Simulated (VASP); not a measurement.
# Na (I4/mmm) in VASP: notebook

Na is run at these levels: r2SCAN; tasks: single point.

Everything below comes from runs of VASP 6.6.1. Logs are shortened: lines on timing, memory, paths and dates and some standing lists are left out, and cuts for length are marked.

## Step 1: The cell of the first run

It takes space group I4/mmm (No. 139, tetragonal). The conventional cell has a = 4.754 Å, b = 4.754 Å, c = 3.361 Å, α = 90.00°, β = 90.00°, γ = 90.00°. Na (site symmetry 4/mmm) has 10 Na at 3.36 to 3.76 Å within 4.4 Å.

## Step 2: Single point, r2SCAN

Input file POSCAR:

```
Na
1.0
   -2.3769330413      2.3769330413      1.6804916602
    2.3769330413     -2.3769330413      1.6804916602
    2.3769330413      2.3769330413     -1.6804916602
Na
1
Direct
    0.0000000000      0.0000000000      0.0000000000
```

Input file INCAR.step1:

```
SYSTEM = Na
PREC = Accurate
ENCUT = 520
ISMEAR = 0
SIGMA = 0.15
LREAL = .FALSE.
LASPH = .TRUE.
NELM = 60
NBANDS = 10
GGA = PE
ALGO = Normal
EDIFF = 1E-4
LWAVE = .TRUE.
LCHARG = .FALSE.
```

Input file INCAR.step2:

```
SYSTEM = Na
PREC = Accurate
ENCUT = 520
EDIFF = 1E-6
ISMEAR = 0
SIGMA = 0.15
LREAL = .FALSE.
LASPH = .TRUE.
NELM = 60
ALGO = Normal
ISIF = 2
LWAVE = .FALSE.
LCHARG = .FALSE.
METAGGA = R2SCAN
LMIXTAU = .TRUE.
NBANDS = 10
ISTART = 1
```

Input file KPOINTS:

```
regular mesh
0
G
  18 18 18
  0 0 0
```

Potentials or basis: VASP PAW PBE potentials, release 64 (Na_pv).

Launch:

```sh
cat potpaw_PBE.64/Na_pv/POTCAR > POTCAR
cp INCAR.step1 INCAR
mpirun -np 1 vasp_std > vasp.out
cp INCAR.step2 INCAR
mpirun -np 1 vasp_std > vasp.out
```

OUTCAR:

```text
SYSTEM = Na
   PREC = Accurate
   ENCUT = 520
   EDIFF = 1E-6
   ISMEAR = 0
   LREAL = .FALSE.
   LASPH = .TRUE.
   NELM = 60
   ISIF = 2
   METAGGA = R2SCAN
   ISTART = 1

 ion  position               nearest neighbor table
   1  0.000  0.000  0.000-

  LATTYP: Found a body centered tetragonal cell.
 ALAT       =     4.7538660826
 C/A-ratio  =     0.7070000000

  Lattice vectors:

 A1 = (  -2.3769330413,   2.3769330413,   1.6804916602)
 A2 = (   2.3769330413,  -2.3769330413,   1.6804916602)
 A3 = (   2.3769330413,   2.3769330413,  -1.6804916602)

Analysis of symmetry for initial positions (statically):
=====================================================================
 Subroutine PRICEL returns:
 Original cell was already a primitive cell.

 Routine SETGRP: Setting up the symmetry group for a
 body centered tetragonal supercell.

 Subroutine GETGRP returns: Found 16 space group operations
 (whereof 16 operations were pure point group operations)
 out of a pool of 16 trial point group operations.

The static configuration has the point symmetry D_4h.

Analysis of symmetry for dynamics (positions and initial velocities):
=====================================================================
 Subroutine PRICEL returns:
 Original cell was already a primitive cell.

 Routine SETGRP: Setting up the symmetry group for a
 body centered tetragonal supercell.

 Subroutine GETGRP returns: Found 16 space group operations
 (whereof 16 operations were pure point group operations)
 out of a pool of 16 trial point group operations.

The dynamic configuration has the point symmetry D_4h.

 Subroutine INISYM returns: Found 16 space group operations
 (whereof 16 operations are pure point group operations),
 and found     1 'primitive' translations

----------------------------------------------------------------------------------------

                                     Primitive cell

  volume of cell :      37.9778

  direct lattice vectors                    reciprocal lattice vectors
    -2.376933041  2.376933041  1.680491660     0.000000000  0.210355105  0.297531973
     2.376933041 -2.376933041  1.680491660     0.210355105  0.000000000  0.297531973
     2.376933041  2.376933041 -1.680491660     0.210355105  0.210355105  0.000000000

  length of vectors
     3.758147627  3.758147627  3.758147627     0.364382417  0.364382417  0.297487043

  position of ions in fractional coordinates (direct lattice)
     0.000000000  0.000000000  0.000000000

  ion indices of the primitive-cell ions
   primitive index   ion index
                 1           1

----------------------------------------------------------------------------------------

 KPOINTS: regular mesh

Automatic generation of k-mesh.
 Grid dimensions read from file:
 generate k-points for:   18   18   18

 Generating k-lattice:

  Cartesian coordinates                     Fractional coordinates (reciprocal lattice)
     0.000000000  0.011686395  0.016529554     0.055555556 -0.000000000  0.000000000
     0.011686395  0.000000000  0.016529554    -0.000000000  0.055555556  0.000000000
     0.011686395  0.011686395  0.000000000     0.000000000  0.000000000  0.055555556

  Length of vectors
     0.020243468  0.020243468  0.016527058

  Shift w.r.t. Gamma in fractional coordinates (k-lattice)
     0.000000000  0.000000000  0.000000000

 Subroutine IBZKPT returns following result:
 ===========================================

 Found    480 irreducible k-points:

 Following reciprocal coordinates:
            Coordinates               Weight
  0.000000  0.000000  0.000000      1.000000
  0.055556  0.000000 -0.000000      8.000000
  0.111111  0.000000 -0.000000      8.000000
  0.166667  0.000000  0.000000      8.000000
  0.222222  0.000000 -0.000000      8.000000
  0.277778  0.000000  0.000000      8.000000
[... 16 lines left out ...]
 -0.277778  0.055556  0.000000     16.000000
 -0.222222  0.055556  0.000000     16.000000
 [... further k-points ...]
   k-points           NKPTS =    480   k-points in BZ     NKDIM =    480   number of bands    NBANDS=     10
   number of dos      NEDOS =    301   number of ions     NIONS =      1
   total plane-waves  NPLWV =  21952
   dimension x,y,z NGX =    28 NGY =   28 NGZ =   28
   dimension x,y,z NGXF=    56 NGYF=   56 NGZF=   56
   ions per type =               1
   NGX,Y,Z   is equivalent  to a cutoff of  12.39, 12.39, 12.39 a.u.
   NGXF,Y,Z  is equivalent  to a cutoff of  24.77, 24.77, 24.77 a.u.
 SYSTEM =  Na
   PREC   = accura    normal or accurate (medium, high low for compatibility)
   ISTART =      1    job   : 0-new  1-cont  2-samecut
   ICHARG =      0    charge: 1-file 2-atom 10-const
   ISPIN  =      1    spin polarized calculation?
   LNONCOLLINEAR =      F non collinear calculations
   LSORBIT =      F    spin-orbit coupling
   LASPH  =      T    aspherical Exc in radial PAW
   ENCUT  =  520.0 eV  38.22 Ry    6.18 a.u.   6.99  6.99  6.99*2*pi/ulx,y,z
   NELM   =     60;   NELMIN=  2; NELMDL=  0     # of ELM steps
   EDIFF  = 0.1E-05   stopping-criterion for ELM
   LREAL  =      F    real-space projection
[... 7 lines left out ...]
   TEBEG  =    0.0;   TEEND  =   0.0 temperature during run
   PSTRESS=    0.0 pullay stress
   NELECT =       7.0000    total number of electrons
   NUPDOWN=      -1.0000    fix difference up-down
   EMIN   =  10.00;   EMAX   =-10.00  energy-range for DOS
   EFERMI =   0.00;   METHOD = LEGACY
   ISMEAR =     0;   SIGMA  =   0.15  broadening in eV -4-tet -1-fermi 0-gaus
   EFERMI_NEDOS =   21; number of points for ismear=-14 and -15
   IALGO  =     38    algorithm
   IMIX   =      4    mixing-type and parameters
     AMIX     =   0.40;   BMIX     =  1.00
     AMIX_MAG =   1.60;   BMIX_MAG =  1.00
  volume/ion in A,a.u.               =      37.98       256.29
  Fermi-wavevector in a.u.,A,eV,Ry     =   0.931674  1.760609 11.810087  0.868017
  Thomas-Fermi vector in A             =   2.058192
   LORBIT       =      0    0 simple, 1 ext, 2 COOP (PROOUT), +10 PAW based schemes
   METAGGA = R2SCAN    functional components
   LHFCALC =     F    Hartree Fock is set to
   AEXX    =    0.0000 exact exchange contribution
   IVDW    =     0    specifies the selected vdW correction
   LEPSILON=     F    determine dielectric tensor
   LRPA    =     F    only Hartree local field effects (RPA)
 non-spin polarized calculation
 Gauss-broadening in eV      SIGMA  =   0.15
  energy-cutoff  :      520.00
  volume of cell :       37.98
 maximum number of plane-waves:      1046
   NGX = 13   NGY = 13   NGZ = 13

 number of electron       6.9999998 magnetization

 Free energy of the ion-electron system (eV)
  ---------------------------------------------------
  ext. energy  EPLUGINS =         0.00000000
  ---------------------------------------------------
  free energy    TOTEN  =        -3.50433814 eV

  energy without entropy =       -3.49938074  energy(sigma->0) =       -3.50185944

 E-fermi :   0.2971     XC(G=0):  -6.8507

 val. band max:        0.2811872522   @ k =  -0.3333   0.4444   0.2222
 cond. band min:       0.3050492383   @ k =  -0.4444   0.5000   0.1111
 fundamental gap:      0.0238619860
 Fermi energy:         0.2970919943

 k-point     1 :       0.0000    0.0000    0.0000
  band No.  band energies     occupation
      1     -25.8245      2.00000
      2     -25.8172      2.00000
      3     -25.8170      2.00000
      4      -3.1562      2.00000
      5       9.2840      0.00000
      6      10.9491      0.00000
      7      10.9493      0.00000
      8      11.2073      0.00000
      9      15.7952      0.00000
     10      15.7959      0.00000

 k-point     2 :       0.0556    0.0000   -0.0000
  band No.  band energies     occupation
      1     -25.8262      2.00000
      2     -25.8174      2.00000
      3     -25.8172      2.00000
      4      -3.0880      2.00000
      5       9.0704      0.00000
      6      10.4041      0.00000
      7      11.2758      0.00000
      8      11.8022      0.00000
      9      14.8761      0.00000
     10      15.0894      0.00000

 k-point     3 :       0.1111    0.0000   -0.0000
  band No.  band energies     occupation
      1     -25.8313      2.00000
      2     -25.8179      2.00000
      3     -25.8178      2.00000
      4      -2.8840      2.00000
      5       8.6758      0.00000
      6       9.8059      0.00000
      7      11.9944      0.00000
      8      12.4914      0.00000
      9      13.2544      0.00000
     10      13.9890      0.00000

 k-point     4 :       0.1667    0.0000    0.0000
  band No.  band energies     occupation
      1     -25.8392      2.00000
      2     -25.8187      2.00000
      3     -25.8186      2.00000
      4      -2.5457      2.00000
      5       8.3071      0.00000
      6       9.2202      0.00000
      7      11.5789      0.00000
      8      12.5458      0.00000
      9      13.0908      0.00000
     10      13.3065      0.00000
[... 222 lines left out ...]
 k-point    22 :      -0.3333    0.0556    0.0000
  band No.  band energies     occupation
      1     -25.8597      2.00000
      2     -25.8231      2.00000
      3     -25.8203      2.00000
      4      -1.2135      2.00000
      5       6.6465      0.00000
      6       7.3439      0.00000
      7       9.3441      0.00000
      8      10.9220      0.00000
      9      12.9650      0.00000
     10      15.6649      0.00000

 k-point    23 :      -0.2778    0.0556    0.0000
  band No.  band energies     occupation
      1     -25.8496      2.00000
      2     -25.8222      2.00000
      3     -25.8193      2.00000
      4      -1.8532      2.00000
      5       7.0802      0.00000
      6       8.2645      0.00000
      7       9.9091      0.00000
      8      11.7205      0.00000
      9      13.5559      0.00000
     10      14.8328      0.00000

 k-point    24 :      -0.2222    0.0556    0.0000
  band No.  band energies     occupation
      1     -25.8399      2.00000
      2     -25.8212      2.00000
      3     -25.8184      2.00000
      4      -2.3661      2.00000
      5       7.3875      0.00000
      6       9.0005      0.00000
      7      11.0999      0.00000
      8      12.4917      0.00000
      9      13.5862      0.00000
     10      14.2260      0.00000

 [... further k-points ...]
[... 5 lines left out ...]
  --------------------------------------------------------------------------------------
  -------------------------------------------------------------------------------------
  Total       -0.1541282     -0.1541282      0.4376199      0.0000000      0.0000000      0.0000000
  in kB       -6.5022313     -6.5022313     18.4619417      0.0000000      0.0000000      0.0000000
  external PRESSURE =       1.8191597 kB  Pullay stress =       0.0000000 kB

 VOLUME and BASIS-vectors are now :
 -----------------------------------------------------------------------------
  energy-cutoff  :      520.00
  volume of cell :       37.98
      direct lattice vectors                 reciprocal lattice vectors
    -2.376933041  2.376933041  1.680491660     0.000000000  0.210355105  0.297531973
     2.376933041 -2.376933041  1.680491660     0.210355105  0.000000000  0.297531973
     2.376933041  2.376933041 -1.680491660     0.210355105  0.210355105  0.000000000

 POSITION                                       TOTAL-FORCE (eV/Angst)
 -----------------------------------------------------------------------------------
      0.00000      0.00000      0.00000        -0.000000      0.000000      0.000000
 -----------------------------------------------------------------------------------
    total drift:                               -0.000000     -0.000000     -0.000000

  FREE ENERGIE OF THE ION-ELECTRON SYSTEM (eV)
  ---------------------------------------------------
  free  energy   TOTEN  =        -3.5043381395 eV

  energy  without entropy=       -3.4993807418  energy(sigma->0) =       -3.50185944
```

Wall time 4.3 min (1 thread of Intel Xeon 6975P-C (Granite Rapids), shared host); peak memory 0.26 GiB.

Results:

* Free energy: -3.5043 eV
* Pressure: 0.2 GPa
* Band gap on the k mesh: zero (an odd number of electrons rules out a gap without spin polarisation)

Caveat: the PAW data sets were made with another functional, which shifts forces and pressure a little.

[end of part 1 of 2]

The gap in the log of VASP goes by the Fermi energy; the results here count the filled bands.